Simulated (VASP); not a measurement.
# CuI in VASP: settings compared

CuI is run at these levels: r2SCAN+D4, PBE, r2SCAN; tasks: single point.

All numbers are computed with VASP 6.6.1; they aren't measurements. Logs are shortened: lines on timing, memory, paths and dates and some standing lists are left out, and cuts for length are marked.

## Step 1: The cell of the first run

Symmetry: F-43m, No. 216, cubic system. The conventional cell has a = 6.063 Å, b = 6.063 Å, c = 6.063 Å, α = 90.00°, β = 90.00°, γ = 90.00°. I (site symmetry -43m) has 4 Cu at 2.63 Å within 3.5 Å. Cu (site symmetry -43m) has 4 I at 2.63 Å within 3.5 Å.

## Step 2: Single point, r2SCAN+D4

POSCAR reads:

```
CuI
1.0
    0.0000000000      3.0315000000      3.0315000000
    3.0315000000      0.0000000000      3.0315000000
    3.0315000000      3.0315000000      0.0000000000
I Cu
1 1
Direct
    0.0000000000      0.0000000000      0.0000000000
    0.7500000000      0.7500000000      0.7500000000
```

INCAR.step1 reads:

```
SYSTEM = CuI
PREC = Accurate
ENCUT = 520
ISMEAR = 1
SIGMA = 0.05
LREAL = .False.
LASPH = .True.
NELM = 100
NBANDS = 16
GGA = PE
ALGO = Normal
EDIFF = 1E-4
LWAVE = .True.
LCHARG = .False.
```

INCAR.step2 reads:

```
SYSTEM = CuI
PREC = Accurate
ENCUT = 520
EDIFF = 1E-7
ISMEAR = 1
SIGMA = 0.05
LREAL = .False.
LASPH = .True.
NELM = 100
ALGO = Normal
ISIF = 2
LWAVE = .False.
LCHARG = .False.
METAGGA = R2SCAN
LMIXTAU = .True.
IVDW = 13
VDW_S6 = 1.0
VDW_S8 = 0.6018749
VDW_A1 = 0.51559235
VDW_A2 = 5.77342911
NBANDS = 16
ISTART = 1
```

KPOINTS reads:

```
regular mesh
0
Gamma
  8 8 8
  0 0 0
```

Potentials or basis: VASP PAW PBE potentials, release 64 (I, Cu).

The run is started by

```sh
> cat potpaw_PBE.64/I/POTCAR potpaw_PBE.64/Cu/POTCAR > POTCAR
> cp INCAR.step1 INCAR
> mpirun -np 1 vasp_std > vasp.out
> cp INCAR.step2 INCAR
> mpirun -np 1 vasp_std > vasp.out
```

OUTCAR:

```text
SYSTEM = CuI
   PREC = Accurate
   ENCUT = 520
   EDIFF = 1E-7
   ISMEAR = 1
   LREAL = .False.
   LASPH = .True.
   NELM = 100
   ISIF = 2
   METAGGA = R2SCAN
   IVDW = 13
   ISTART = 1

 ion  position               nearest neighbor table
   1  0.000  0.000  0.000-   2 2.63   2 2.63   2 2.63   2 2.63
   2  0.750  0.750  0.750-   1 2.63   1 2.63   1 2.63   1 2.63

  LATTYP: Found a face centered cubic cell.
 ALAT       =     6.0630000000

  Lattice vectors:

 A1 = (   0.0000000000,   3.0315000000,   3.0315000000)
 A2 = (   3.0315000000,   0.0000000000,   3.0315000000)
 A3 = (   3.0315000000,   3.0315000000,   0.0000000000)

Analysis of symmetry for initial positions (statically):
=====================================================================
 Subroutine PRICEL returns:
 Original cell was already a primitive cell.

 Routine SETGRP: Setting up the symmetry group for a
 face centered cubic supercell.

 Subroutine GETGRP returns: Found 24 space group operations
 (whereof 24 operations were pure point group operations)
 out of a pool of 48 trial point group operations.

The static configuration has the point symmetry T_d .

Analysis of symmetry for dynamics (positions and initial velocities):
=====================================================================
 Subroutine PRICEL returns:
 Original cell was already a primitive cell.

 Routine SETGRP: Setting up the symmetry group for a
 face centered cubic supercell.

 Subroutine GETGRP returns: Found 24 space group operations
 (whereof 24 operations were pure point group operations)
 out of a pool of 48 trial point group operations.

The dynamic configuration has the point symmetry T_d .

 Subroutine INISYM returns: Found 24 space group operations
 (whereof 24 operations are pure point group operations),
 and found     1 'primitive' translations

----------------------------------------------------------------------------------------

                                     Primitive cell

  volume of cell :      55.7189

  direct lattice vectors                    reciprocal lattice vectors
     0.000000000  3.031500000  3.031500000    -0.164934851  0.164934851  0.164934851
     3.031500000  0.000000000  3.031500000     0.164934851 -0.164934851  0.164934851
     3.031500000  3.031500000  0.000000000     0.164934851  0.164934851 -0.164934851

  length of vectors
     4.287188414  4.287188414  4.287188414     0.285675541  0.285675541  0.285675541

  position of ions in fractional coordinates (direct lattice)
     0.000000000  0.000000000  0.000000000
     0.750000000  0.750000000  0.750000000

  ion indices of the primitive-cell ions
   primitive index   ion index
                 1           1
                 2           2

----------------------------------------------------------------------------------------

 KPOINTS: regular mesh

Automatic generation of k-mesh.
 Grid dimensions read from file:
 generate k-points for:    8    8    8

 Generating k-lattice:

  Cartesian coordinates                     Fractional coordinates (reciprocal lattice)
    -0.020616856  0.020616856  0.020616856     0.125000000  0.000000000  0.000000000
     0.020616856 -0.020616856  0.020616856     0.000000000  0.125000000  0.000000000
     0.020616856  0.020616856 -0.020616856     0.000000000  0.000000000  0.125000000

  Length of vectors
     0.035709443  0.035709443  0.035709443

  Shift w.r.t. Gamma in fractional coordinates (k-lattice)
     0.000000000  0.000000000  0.000000000

 Subroutine IBZKPT returns following result:
 ===========================================

 Found     29 irreducible k-points:

 Following reciprocal coordinates:
            Coordinates               Weight
  0.000000  0.000000  0.000000      1.000000
  0.125000  0.000000  0.000000      8.000000
  0.250000  0.000000  0.000000      8.000000
  0.375000  0.000000  0.000000      8.000000
  0.500000  0.000000  0.000000      4.000000
  0.125000  0.125000  0.000000      6.000000
[... 16 lines left out ...]
  0.500000  0.250000  0.125000     48.000000
 -0.375000  0.250000  0.125000     24.000000
 [... further k-points ...]
   k-points           NKPTS =     29   k-points in BZ     NKDIM =     29   number of bands    NBANDS=     16
   number of dos      NEDOS =    301   number of ions     NIONS =      2
   total plane-waves  NPLWV =  32768
   dimension x,y,z NGX =    32 NGY =   32 NGZ =   32
   dimension x,y,z NGXF=    64 NGYF=   64 NGZF=   64
   ions per type =               1   1
   NGX,Y,Z   is equivalent  to a cutoff of  12.41, 12.41, 12.41 a.u.
   NGXF,Y,Z  is equivalent  to a cutoff of  24.82, 24.82, 24.82 a.u.
 SYSTEM =  CuI
   PREC   = accura    normal or accurate (medium, high low for compatibility)
   ISTART =      1    job   : 0-new  1-cont  2-samecut
   ICHARG =      0    charge: 1-file 2-atom 10-const
   ISPIN  =      1    spin polarized calculation?
   LNONCOLLINEAR =      F non collinear calculations
   LSORBIT =      F    spin-orbit coupling
   LASPH  =      T    aspherical Exc in radial PAW
   ENCUT  =  520.0 eV  38.22 Ry    6.18 a.u.   7.97  7.97  7.97*2*pi/ulx,y,z
   NELM   =    100;   NELMIN=  2; NELMDL=  0     # of ELM steps
   EDIFF  = 0.1E-06   stopping-criterion for ELM
   LREAL  =      F    real-space projection
   EDIFFG = 0.1E-05   stopping-criterion for IOM
   NSW    =      0    number of steps for IOM
   IBRION =     -1    ionic relax: 0-MD 1-quasi-New 2-CG
   NFREE  =      0    steps in history (QN), initial steepest desc. (CG)
   ISIF   =      2    stress and relaxation
   ISYM   =      2    0-nonsym 1-usesym 2-fastsym
   POTIM  = 0.5000    time-step for ionic-motion
   TEBEG  =    0.0;   TEEND  =   0.0 temperature during run
   PSTRESS=    0.0 pullay stress
   NELECT =      18.0000    total number of electrons
   NUPDOWN=      -1.0000    fix difference up-down
   EMIN   =  10.00;   EMAX   =-10.00  energy-range for DOS
   EFERMI =   0.00;   METHOD = LEGACY
   ISMEAR =     1;   SIGMA  =   0.05  broadening in eV -4-tet -1-fermi 0-gaus
   EFERMI_NEDOS =   21; number of points for ismear=-14 and -15
   IALGO  =     38    algorithm
   IMIX   =      4    mixing-type and parameters
     AMIX     =   0.40;   BMIX     =  1.00
     AMIX_MAG =   1.60;   BMIX_MAG =  1.00
  volume/ion in A,a.u.               =      27.86       188.00
  Fermi-wavevector in a.u.,A,eV,Ry     =   1.123306  2.122741 17.168055  1.261816
  Thomas-Fermi vector in A             =   2.259971
   LORBIT       =      0    0 simple, 1 ext, 2 COOP (PROOUT), +10 PAW based schemes
   METAGGA = R2SCAN    functional components
   LHFCALC =     F    Hartree Fock is set to
   AEXX    =    0.0000 exact exchange contribution
   IVDW    =    13    specifies the selected vdW correction
   LEPSILON=     F    determine dielectric tensor
   LRPA    =     F    only Hartree local field effects (RPA)
 non-spin polarized calculation
 Methfessel and Paxton  Order N= 1 SIGMA  =   0.05
  energy-cutoff  :      520.00
  volume of cell :       55.72
 maximum number of plane-waves:      1524
   NGX = 15   NGY = 15   NGZ = 15

 number of electron      18.0000015 magnetization

 Free energy of the ion-electron system (eV)
  ---------------------------------------------------
  ext. energy  EPLUGINS =         0.00000000
  ---------------------------------------------------
  free energy    TOTEN  =       -35.79264994 eV

  energy without entropy =      -35.79266723  energy(sigma->0) =      -35.79265570

 E-fermi :   4.3003     XC(G=0):  -9.4497

 val. band max:        4.2582929487   @ k =   0.0000   0.0000   0.0000
 cond. band min:       5.8729031223   @ k =   0.0000   0.0000   0.0000
 fundamental gap:      1.6146101736
 Fermi energy:         4.3003232040

 k-point     1 :       0.0000    0.0000    0.0000
  band No.  band energies     occupation
      1     -10.2656      2.00000
      2       0.4587      2.00000
      3       0.4588      2.00000
      4       0.4588      2.00000
      5       2.4251      2.00000
      6       2.4251      2.00000
[... 8 lines left out ...]
     15      14.2532      0.00000
     16      14.2532      0.00000

 k-point     2 :       0.1250    0.0000    0.0000
  band No.  band energies     occupation
      1     -10.1897      2.00000
      2       0.1605      2.00000
      3       0.4635      2.00000
      4       0.4636      2.00000
      5       2.4188      2.00000
      6       2.4189      2.00000
[... 8 lines left out ...]
     15      13.5787      0.00000
     16      13.6867      0.00000

 k-point     3 :       0.2500    0.0000    0.0000
  band No.  band energies     occupation
      1      -9.9949      2.00000
      2      -0.5544      2.00000
      3       0.4722      2.00000
      4       0.4722      2.00000
      5       2.4157      2.00000
      6       2.4158      2.00000
[... 8 lines left out ...]
     15      13.3806      0.00000
     16      13.5958      0.00000

 k-point     4 :       0.3750    0.0000    0.0000
  band No.  band energies     occupation
      1      -9.7812      2.00000
      2      -1.2506      2.00000
      3       0.4762      2.00000
      4       0.4763      2.00000
      5       2.4351      2.00000
      6       2.4353      2.00000
[... 8 lines left out ...]
     15      14.3585      0.00000
     16      14.3586      0.00000
[... 324 lines left out ...]
 k-point    22 :       0.3750    0.2500    0.1250
  band No.  band energies     occupation
      1      -9.8437      2.00000
      2      -0.7542      2.00000
      3       0.2227      2.00000
      4       0.4516      2.00000
      5       2.3536      2.00000
      6       2.4634      2.00000
[... 8 lines left out ...]
     15      15.0430      0.00000
     16      16.1538      0.00000

 k-point    23 :       0.5000    0.2500    0.1250
  band No.  band energies     occupation
      1      -9.6661      2.00000
      2      -1.1077      2.00000
      3      -0.0075      2.00000
      4       0.4329      2.00000
      5       2.3753      2.00000
      6       2.4376      2.00000
[... 8 lines left out ...]
     15      15.4743      0.00000
     16      16.2437      0.00000

 k-point    24 :      -0.3750    0.2500    0.1250
  band No.  band energies     occupation
      1      -9.5882      2.00000
      2      -1.2600      2.00000
      3      -0.1052      2.00000
      4       0.4174      2.00000
      5       2.3516      2.00000
      6       2.4344      2.00000
[... 8 lines left out ...]
     15      15.4878      0.00000
     16      16.1492      0.00000

 [... further k-points ...]

------------------------ aborting loop because EDIFF is reached ----------------------------------------

  DFT-D4 for vdW energy calculation

  Edisp (eV):   -0.25973

  FORCE on cell =-STRESS in cart. coord.  units (eV):
  Direction    XX          YY          ZZ          XY          YZ          ZX
  --------------------------------------------------------------------------------------
  -------------------------------------------------------------------------------------
  Total      -0.53273    -0.53273    -0.53273    -0.00000    -0.00000     0.00000
  in kB     -15.31854   -15.31854   -15.31854    -0.00000    -0.00000     0.00000
  external pressure =      -15.32 kB  Pullay stress =        0.00 kB

 VOLUME and BASIS-vectors are now :
 -----------------------------------------------------------------------------
  energy-cutoff  :      520.00
  volume of cell :       55.72
      direct lattice vectors                 reciprocal lattice vectors
     0.000000000  3.031500000  3.031500000    -0.164934851  0.164934851  0.164934851
     3.031500000  0.000000000  3.031500000     0.164934851 -0.164934851  0.164934851
     3.031500000  3.031500000  0.000000000     0.164934851  0.164934851 -0.164934851

 POSITION                                       TOTAL-FORCE (eV/Angst)
 -----------------------------------------------------------------------------------
      0.00000      0.00000      0.00000        -0.000000     -0.000000     -0.000000
      4.54725      4.54725      4.54725         0.000000      0.000000      0.000000
 -----------------------------------------------------------------------------------
    total drift:                                0.000008      0.000008      0.000008

  FREE ENERGIE OF THE ION-ELECTRON SYSTEM (eV)
  ---------------------------------------------------
  free  energy   TOTEN  =       -36.0523753950 eV

  energy  without entropy=      -36.0523926893  energy(sigma->0) =      -36.05238116
```

Run time: 68 s. Hardware: 1 thread of AMD EPYC 9R45 (Zen 5), shared host; peak memory 0.17 GiB.

Results:

```yaml
Free_energy: -36.0524 eV
Pressure: -1.5 GPa
Band_gap_on_the_k_mesh: 1.61 eV
Dispersion_energy_per_atom: -0.130 eV
```

Levels at points of the mesh, in eV from the valence-band top:
```csv
k point,band 6,band 7,band 8,band 9,band 10,band 11,band 12,band 13
"(0.00, 0.00, 0.00)",-1.83,0.00,0.00,0.00,1.61,5.24,5.24,5.24
"(0.50, 0.00, 0.00)",-1.81,-1.77,-0.71,-0.71,2.55,5.75,5.75,7.72
"(0.50, 0.50, 0.00)",-1.76,-1.74,-1.50,-1.50,2.94,3.18,9.79,10.41
```

Caveat: the PAW data sets were made with another functional, which shifts forces and pressure a little; spin-orbit coupling is left out, which moves the levels of the heavy elements. r2SCAN opens gaps a little over a GGA but as a rule still falls short of measured ones.

## Step 3: Single point, PBE (atoms moved at random)

INCAR reads:

```
SYSTEM = CuI
ALGO = Normal
EDIFF = 1E-6
ENCUT = 520
GGA = PE
ISIF = 2
ISMEAR = -1
LASPH = .TRUE.
LCHARG = .FALSE.
LREAL = .FALSE.
LWAVE = .FALSE.
NBANDS = 16
NELM = 100
PREC = Accurate
SIGMA = 0.05
```

KPOINTS reads:

```
k-points
0
G
  8 8 8
  0 0 0
```

POSCAR reads:

```
CuI
1.0
    0.0000000000      3.0315000000      3.0315000000
    3.0315000000      0.0000000000      3.0315000000
    3.0315000000      3.0315000000      0.0000000000
I Cu
1 1
Direct
   -0.0046820000      0.0068710000      0.0036750000
    0.7620060000      0.7612780000      0.7376760000
```

Potentials or basis: VASP PAW PBE potentials, release 64 (I, Cu).

The run is started by

```sh
> cat potpaw_PBE.64/I/POTCAR potpaw_PBE.64/Cu/POTCAR > POTCAR
> mpirun -np 1 vasp_std > vasp.out
```

Wall time 98 s (1 thread of AMD EPYC 9R45 (Zen 5), shared host); peak memory 0.34 GiB.

It converged, with:

| Quantity | Value |
| --- | --- |
| Free energy | -5.5554 eV |
| Pressure | 0.5 GPa |
| Largest force | 0.181 eV/Å |
| Band gap on the k mesh | 1.13 eV |

Forces in eV/Å, atoms in the order of the input:
```
I   -0.087 -0.022  0.157
Cu   0.087  0.022 -0.157
```

Stress tensor (GPa, compression positive):
```
 0.48  0.61 -0.07
 0.61  0.49 -0.33
-0.07 -0.33  0.45
```

Levels at points of the mesh, in eV from the valence-band top:
```csv
k point,band 5,band 6,band 7,band 8,band 9,band 10,band 11,band 12,band 13,band 14
"(0.00, 0.00, 0.00)",-1.88,-1.87,-0.06,-0.02,0.00,1.13,4.84,4.85,4.88,8.16
"(0.50, 0.00, 0.00)",-1.85,-1.83,-1.76,-0.69,-0.64,2.07,5.25,5.43,7.32,9.12
"(0.00, 0.50, 0.00)",-1.87,-1.83,-1.79,-0.76,-0.67,2.12,5.23,5.52,7.37,9.10
"(0.00, 0.00, 0.50)",-1.87,-1.85,-1.83,-0.83,-0.77,2.21,5.34,5.53,7.45,9.07
"(0.50, 0.50, 0.50)",-1.87,-1.84,-1.81,-0.80,-0.71,2.16,5.26,5.55,7.40,9.09
"(0.50, 0.50, 0.00)",-1.90,-1.81,-1.79,-1.56,-1.48,2.66,2.92,9.16,9.66,9.82
"(0.00, 0.50, 0.50)",-1.90,-1.81,-1.79,-1.54,-1.50,2.68,2.90,9.16,9.70,9.79
"(0.50, 0.00, 0.50)",-1.90,-1.81,-1.79,-1.52,-1.52,2.69,2.88,9.16,9.74,9.75
```

Caveat: the cell differs from its parent crystal (atoms moved at random); spin-orbit coupling is left out, which moves the levels of the heavy elements.

## Step 4: Single point, r2SCAN, non-collinear spin, zero start, spin-orbit coupling

POSCAR reads:

```
CuI
1.0
    0.0000000000      3.0315000000      3.0315000000
    3.0315000000      0.0000000000      3.0315000000
    3.0315000000      3.0315000000      0.0000000000
I Cu
1 1
Direct
    0.0000000000      0.0000000000      0.0000000000
    0.7500000000      0.7500000000      0.7500000000
```

INCAR.step1 reads:

```
SYSTEM = CuI
PREC = Accurate ; ENCUT = 520
ISMEAR = 1 ; SIGMA = 0.05
LREAL = .False. ; LASPH = .True.
NELM = 150 ; MAGMOM = 0 0 0 0 0 0
LSORBIT = .True. ; GGA_COMPAT = .False.
LMAXMIX = 4 ; NBANDS = 30
GGA = PE ; ALGO = Normal
EDIFF = 1E-4 ; LWAVE = .True.
LCHARG = .False.
```

INCAR.step2 reads:

```
SYSTEM = CuI
PREC = Accurate ; ENCUT = 520
EDIFF = 1E-6 ; ISMEAR = 1
SIGMA = 0.05 ; LREAL = .False.
LASPH = .True. ; NELM = 150
ALGO = Normal ; ISIF = 2
LWAVE = .False. ; LCHARG = .True.
MAGMOM = 0 0 0 0 0 0 ; LORBIT = 11
LSORBIT = .True. ; GGA_COMPAT = .False.
LORBMOM = .True. ; LMAXMIX = 4
METAGGA = R2SCAN ; LMIXTAU = .True.
LVHAR = .True. ; NBANDS = 30
ISTART = 1
```

KPOINTS reads:

```
Automatic mesh
0
Gamma
  8 8 8
  0 0 0
```

The run is started by

```sh
> cat potpaw_PBE.64/I/POTCAR potpaw_PBE.64/Cu/POTCAR > POTCAR
> cp INCAR.step1 INCAR
> mpirun -np 1 vasp_ncl > vasp.out
> cp INCAR.step2 INCAR
> mpirun -np 1 vasp_ncl > vasp.out
```

Run time: 8.3 min. Hardware: 1 thread of AMD EPYC 9R45 (Zen 5), shared host; peak memory 0.4 GiB.

Results (log left out):

```yaml
Free_energy: -35.9133 eV
Pressure: -0.8 GPa
Net_moment: 0.00 μB per cell
Valence_electrons_inside_the_program's_atomic_spheres: I 4.36; Cu 9.95
```

Moments on the atoms (μB; x, y, z):
```
I   0.00 0.00 0.00
Cu  0.00 0.00 0.00
```

Caveat: the PAW data sets were made with another functional, which shifts forces and pressure a little.

## Step 5: The runs side by side

| level | spin | cell | smearing | gap on the mesh (eV) | pressure (GPa) |
| --- | --- | --- | --- | --- | --- |
| r2SCAN+D4 | off | as given, atomic positions A | methfessel-paxton 0.05 eV | 1.61 | -1.5 |
| PBE | off | as given, atomic positions B | fermi-dirac 0.05 eV | 1.13 | 0.5 |
| r2SCAN | non-collinear, zero start, SOC | as given, atomic positions A | methfessel-paxton 0.05 eV | - | -0.8 |

Alike in all rows: task single point; potentials or basis VASP PAW PBE potentials, release 64 (I, Cu); k mesh 8 × 8 × 8; cutoff (eV) 520.

Caveats: the PAW data sets were made with another functional, which shifts forces and pressure a little (at least some runs); spin-orbit coupling is left out, which moves the levels of the heavy elements (at least some runs).

Absolute energies hang on the potentials; compare differences alone.
